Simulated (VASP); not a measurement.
# AcS2 (Fm-3m) in VASP: single point with PBE

Aim: the single point of AcS2 with PBE.

Everything below comes from runs of VASP 6.6.1. Logs are shortened: lines on timing, memory, paths and dates and some standing lists are left out, and cuts for length are marked.

**1. The cell of the first run**

It takes space group Fm-3m (No. 225, cubic). Conventional cell: a = 7.052 Å, b = 7.052 Å, c = 7.052 Å, α = 90.00°, β = 90.00°, γ = 90.00°. Within 4.0 Å of Ac (site symmetry m-3m) lie 8 S at 3.05 Å. Within 4.0 Å of S (site symmetry -43m) lie 4 Ac at 3.05 Å and 6 S at 3.53 Å.

**2. Single point, PBE**

Input file POSCAR:

```
AcS2
1.0
    0.0000000000      3.5260496220      3.5260496220
    3.5260496220      0.0000000000      3.5260496220
    3.5260496220      3.5260496220      0.0000000000
Ac S
1 2
Direct
    0.0000000000      0.0000000000      0.0000000000
    0.2500000000      0.2500000000      0.2500000000
    0.7500000000      0.7500000000      0.7500000000
```

Input file INCAR.step1:

```
PREC     = Accurate       # precision mode
ENCUT    = 520            # plane-wave cutoff, eV
EDIFF    = 1E-6           # SCF threshold, eV
ISMEAR   = 0              # smearing method
SIGMA    = 0.05           # smearing width, eV
LREAL    = F              # projectors in reciprocal space
LASPH    = T              # aspherical terms in the spheres
NELM     = 100            # most SCF steps
ALGO     = Normal         # electronic algorithm
ISIF     = 2              # what is computed and relaxed
LWAVE    = F              # write WAVECAR
LCHARG   = T              # write CHGCAR
LMAXMIX  = 6              # l up to which the mixer works
GGA      = PE             # functional
NBANDS   = 18             # bands
```

Input file KPOINTS.step1:

```
regular mesh
0
Gamma
  8 8 8
```

Input file INCAR.step2:

```
PREC     = Accurate       # precision mode
ENCUT    = 520            # plane-wave cutoff, eV
EDIFF    = 1E-6           # SCF threshold, eV
ISMEAR   = -5             # smearing method
SIGMA    = 0.05           # smearing width, eV
LREAL    = F              # projectors in reciprocal space
LASPH    = T              # aspherical terms in the spheres
NELM     = 100            # most SCF steps
ALGO     = Normal         # electronic algorithm
ISIF     = 2              # what is computed and relaxed
LWAVE    = F              # write WAVECAR
LCHARG   = F              # write CHGCAR
LMAXMIX  = 6              # l up to which the mixer works
GGA      = PE             # functional
LORBIT   = 11             # projections on sites
NEDOS    = 1001           # points of the DOS
ICHARG   = 11             # starting density
```

Input file KPOINTS.step2:

```
regular mesh
0
Gamma
  12 12 12
```

Potentials or basis: VASP PAW PBE potentials, release 64 (Ac, S).

On the command line:

```console
> cat potpaw_PBE.64/Ac/POTCAR potpaw_PBE.64/S/POTCAR > POTCAR
> cp INCAR.step1 INCAR
> cp KPOINTS.step1 KPOINTS
> mpirun -np 1 vasp_std > vasp.out
> cp INCAR.step2 INCAR
> cp KPOINTS.step2 KPOINTS
> mpirun -np 1 vasp_std > vasp.out
```

OUTCAR:

```text
PREC = Accurate
   ENCUT = 520
   EDIFF = 1E-6
   ISMEAR = -5
   LREAL = F
   LASPH = T
   NELM = 100
   ISIF = 2
   GGA = PE
   LORBIT = 11
   ICHARG = 11

 ion  position               nearest neighbor table
   1  0.000  0.000  0.000-   3 3.05   3 3.05   3 3.05   2 3.05   3 3.05   2 3.05   2 3.05   2 3.05

   2  0.250  0.250  0.250-   1 3.05   1 3.05   1 3.05   1 3.05
   3  0.750  0.750  0.750-   1 3.05   1 3.05   1 3.05   1 3.05

  LATTYP: Found a face centered cubic cell.
 ALAT       =     7.0520992440

  Lattice vectors:

 A1 = (   0.0000000000,   3.5260496220,   3.5260496220)
 A2 = (   3.5260496220,   0.0000000000,   3.5260496220)
 A3 = (   3.5260496220,   3.5260496220,   0.0000000000)

Analysis of symmetry for initial positions (statically):
=====================================================================
 Subroutine PRICEL returns:
 Original cell was already a primitive cell.

 Routine SETGRP: Setting up the symmetry group for a
 face centered cubic supercell.

 Subroutine GETGRP returns: Found 48 space group operations
 (whereof 48 operations were pure point group operations)
 out of a pool of 48 trial point group operations.

The static configuration has the point symmetry O_h .

Analysis of symmetry for dynamics (positions and initial velocities):
=====================================================================
 Subroutine PRICEL returns:
 Original cell was already a primitive cell.

 Routine SETGRP: Setting up the symmetry group for a
 face centered cubic supercell.

 Subroutine GETGRP returns: Found 48 space group operations
 (whereof 48 operations were pure point group operations)
 out of a pool of 48 trial point group operations.

The dynamic configuration has the point symmetry O_h .

 Subroutine INISYM returns: Found 48 space group operations
 (whereof 48 operations are pure point group operations),
 and found     1 'primitive' translations

----------------------------------------------------------------------------------------

                                     Primitive cell

  volume of cell :      87.6789

  direct lattice vectors                    reciprocal lattice vectors
     0.000000000  3.526049622  3.526049622    -0.141801748  0.141801748  0.141801748
     3.526049622  0.000000000  3.526049622     0.141801748 -0.141801748  0.141801748
     3.526049622  3.526049622  0.000000000     0.141801748  0.141801748 -0.141801748

  length of vectors
     4.986587197  4.986587197  4.986587197     0.245607832  0.245607832  0.245607832

  position of ions in fractional coordinates (direct lattice)
     0.000000000  0.000000000  0.000000000
[... 106 lines left out ...]
   LORBIT       =     11    0 simple, 1 ext, 2 COOP (PROOUT), +10 PAW based schemes
   GGA     = PE    functional components
   LHFCALC =     F    Hartree Fock is set to
   AEXX    =    0.0000 exact exchange contribution
   IVDW    =     0    specifies the selected vdW correction
   LEPSILON=     F    determine dielectric tensor
   LRPA    =     F    only Hartree local field effects (RPA)
 non-spin polarized calculation
 Fermi weights with tetrahedron method with Bloechl corrections
  energy-cutoff  :      520.00
  volume of cell :       87.68
 maximum number of plane-waves:      2397
 NGX is ok and might be reduce to    40

 number of electron      22.9999998 magnetization

 Free energy of the ion-electron system (eV)
  ---------------------------------------------------
  ext. energy  EPLUGINS =         0.00000000
  ---------------------------------------------------
  free energy    TOTEN  =       -16.88159948 eV

  energy without entropy =      -16.88159948  energy(sigma->0) =      -16.88159948

 E-fermi :   3.4227     XC(G=0):  -9.0604

 val. band max:        3.4831197749   @ k =   0.0000   0.0000   0.0000
 cond. band min:       3.4190899557   @ k =   0.0833   0.0000   0.0000
 fundamental gap:     -0.0640298191
 Fermi energy:         3.4227016789

 k-point     1 :       0.0000    0.0000    0.0000
  band No.  band energies     occupation
      1     -30.0480      2.00000
      2      -9.8135      2.00000
      3      -9.8135      2.00000
      4      -9.8135      2.00000
      5      -8.1535      2.00000
      6      -6.8011      2.00000
      7       0.7322      2.00000
      8       0.7322      2.00000
      9       0.7322      2.00000
     10       3.4831      1.52765
     11       3.4831     -0.07824
     12       3.4831     -0.07824
     13       7.1400      0.00000
     14       7.1400      0.00000
[... 401 lines left out ...]
      2     -10.4794      2.00000
      3     -10.0512      2.00000
      4      -9.8772      2.00000
      5      -7.3087      2.00000
      6      -6.5980      2.00000
      7       1.2118      2.00000
      8       1.5100      2.00000
      9       1.6284      2.00000
     10       2.5826      2.00000
     11       2.7191      2.00000
     12       3.2326      2.07732
     13       7.6732      0.00000
     14       8.2232      0.00000
     15       9.1495      0.00000

 [... further k-points ...]

------------------------ aborting loop because EDIFF is reached ----------------------------------------

  FORCE on cell =-STRESS in cart. coord.  units (eV):
  Direction    XX          YY          ZZ          XY          YZ          ZX
  --------------------------------------------------------------------------------------
  -------------------------------------------------------------------------------------
  Total       -0.0606042     -0.0606042     -0.0606042      0.0000000     -0.0000000      0.0000000
  in kB       -1.1074346     -1.1074346     -1.1074346      0.0000000     -0.0000000      0.0000000
  external PRESSURE =      -1.1074346 kB  Pullay stress =       0.0000000 kB

 VOLUME and BASIS-vectors are now :
 -----------------------------------------------------------------------------
  energy-cutoff  :      520.00
  volume of cell :       87.68
      direct lattice vectors                 reciprocal lattice vectors
     0.000000000  3.526049622  3.526049622    -0.141801748  0.141801748  0.141801748
     3.526049622  0.000000000  3.526049622     0.141801748 -0.141801748  0.141801748
     3.526049622  3.526049622  0.000000000     0.141801748  0.141801748 -0.141801748

 POSITION                                       TOTAL-FORCE (eV/Angst)
 -----------------------------------------------------------------------------------
      0.00000      0.00000      0.00000        -0.000000     -0.000000     -0.000000
      1.76302      1.76302      1.76302         0.000000      0.000000      0.000000
      5.28907      5.28907      5.28907         0.000000     -0.000000     -0.000000
 -----------------------------------------------------------------------------------
    total drift:                               -0.000000     -0.000000      0.000000

  FREE ENERGIE OF THE ION-ELECTRON SYSTEM (eV)
  ---------------------------------------------------
  free  energy   TOTEN  =       -16.8815994788 eV

  energy  without entropy=      -16.8815994788  energy(sigma->0) =      -16.88159948

 total charge

# of ion       s       p       d       f       tot
--------------------------------------------------
    1        2.051   5.592   0.460   0.126   8.229
    2        1.346   2.363   0.000   0.000   3.709
    3        1.346   2.363   0.000   0.000   3.709
--------------------------------------------------
tot          4.744  10.317   0.460   0.126  15.647
```

OUTCAR.step1:

```text
PREC = Accurate
   ENCUT = 520
   EDIFF = 1E-6
   ISMEAR = 0
   LREAL = F
[... 731 lines left out ...]
      0.00000      0.00000      0.00000         0.000000     -0.000000      0.000000
      1.76302      1.76302      1.76302         0.000000      0.000000      0.000000
      5.28907      5.28907      5.28907        -0.000000     -0.000000     -0.000000
 -----------------------------------------------------------------------------------
    total drift:                               -0.000000     -0.000000      0.000000

  FREE ENERGIE OF THE ION-ELECTRON SYSTEM (eV)
  ---------------------------------------------------
  free  energy   TOTEN  =       -16.8789610949 eV

  energy  without entropy=      -16.8679914609  energy(sigma->0) =      -16.87347628
```

Wall time 1.8 min (1 thread of Intel Xeon Platinum 8259CL at 2.50GHz (Skylake/Cascade Lake), shared host); peak memory 0.31 GiB.

Results:

```
Valence electrons inside the program's atomic spheres : Ac 8.23; S 3.71
```

Levels at points of the mesh, in eV from the Fermi level:
| k point | band 8 | band 9 | band 10 | band 11 | band 12 | band 13 | band 14 | band 15 |
| --- | --- | --- | --- | --- | --- | --- | --- | --- |
| (0.00, 0.00, 0.00) | -2.69 | -2.69 | 0.06 | 0.06 | 0.06 | 3.72 | 3.72 | 4.82 |
| (0.50, 0.00, 0.00) | -2.02 | -1.47 | -1.10 | -0.66 | -0.66 | 4.53 | 4.53 | 5.28 |
| (0.50, 0.50, 0.00) | -1.50 | -1.50 | -0.30 | -0.30 | 0.30 | 3.50 | 5.58 | 5.60 |

Caveat: spin-orbit coupling is left out, which moves the levels of the heavy elements; an odd number of electrons without spin polarisation forces a metal; a magnetic or distorted state may lie lower.
